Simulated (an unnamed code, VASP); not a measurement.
**One calculation of FeO, two programs**

```
CELL_PARAMETERS angstrom
0.00000 1.98223 1.98223
1.98223 0.00000 1.98223
1.98223 1.98223 0.00000
ATOMIC_POSITIONS crystal
Fe 0.00000 0.00000 0.00000
O 0.50000 0.50000 0.50000
```

Alike in both runs: task single point; functional PBE; k mesh 8 × 8 × 8; collinear spin.

```csv
,VASP,unnamed code
version,VASP 6.6.1,unnamed code
potentials or method,"VASP PAW PBE potentials, release 64 (Fe, O), cutoff 600 eV",PAW plane waves
occupations,"fermi-dirac, width 0.1 eV",fermi-dirac
valence electrons in the cell,14,22
```

|  | VASP | unnamed code | unnamed code less VASP |
| --- | --- | --- | --- |
| gap on the k mesh at the Fermi level (eV) | none | none | - |
| net moment per atom (μB) | 1.55 | 1.56 | +0.010 |
| size of the moment on the site where the two differ most (μB) | 2.88 | 2.69 | -0.189 |

Site moments also hang on the region over which each program counts them. A gap of «none» marks a metal or a gap that the smearing closes. VASP's potentials hold 14 valence electrons a cell and the unnamed code's 22, so a difference there can come from the potentials and not from the codes. The unnamed code's warnings: given moment on shells.
